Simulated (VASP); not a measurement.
Runs of VASP 6.6.1 on Ce3GaI3. It takes space group Pm-3m (No. 221, cubic). Conventional cell: a = 6.397 Å, b = 6.397 Å, c = 6.397 Å, α = 90.00°, β = 90.00°, γ = 90.00°. Within 4.2 Å of Ce (site symmetry 4/mmm) lie 2 Ga at 3.20 Å and 4 I at 3.20 Å. Ga (site symmetry m-3m) has 6 Ce at 3.20 Å within 4.2 Å. Within 4.2 Å of I (site symmetry 4/mmm) lie 4 Ce at 3.20 Å. 

```tsv
level	U	k mesh	gap on the mesh (eV)	pressure (GPa)
revPBE	-	3 × 3 × 3	none	-1.2
r2SCAN	-	3 × 3 × 3, shifted	none	-2.6
r2SCAN	-	3 × 3 × 3	none	-2.4
r2SCAN+U	Ce f U = 2.0 eV	3 × 3 × 3	none	(a)
```

Alike in all rows: task single point; potentials or basis VASP PAW PBE potentials, release 64 (Ce, Ga_d, I); no spin polarisation; cell as given; cutoff (eV) 520; smearing gaussian 0.0481 eV.

Q: Fill in the values left out.

A: (a) -2.5.

Caveats: the PAW data sets were made with another functional, which shifts forces and pressure a little; spin-orbit coupling is left out, which moves the levels of the heavy elements; the run has no spin polarisation; semilocal functionals describe open f shells poorly, which spoils levels, moments and volumes (at least some runs); U without spin polarisation on a metal has little footing (at least some runs).

A k mesh can miss the band edges, and the runs leave out spin-orbit coupling on Ce, Ga, I.

A gap of «none» marks levels without a gap at the run's occupations.

Wall time of the runs with 7 atoms in the input: revPBE single point, 8.5 min; r2SCAN+U single point, 22 min; r2SCAN single point (2 runs), 24 to 25 min each. They ran on one MPI rank of Intel Xeon 8259CL. Launch command: `mpirun -np 1 vasp_std > vasp.out`. The times give a sense of scale, and aren't a controlled comparison. The hosts were shared with other jobs, which can slow a run.
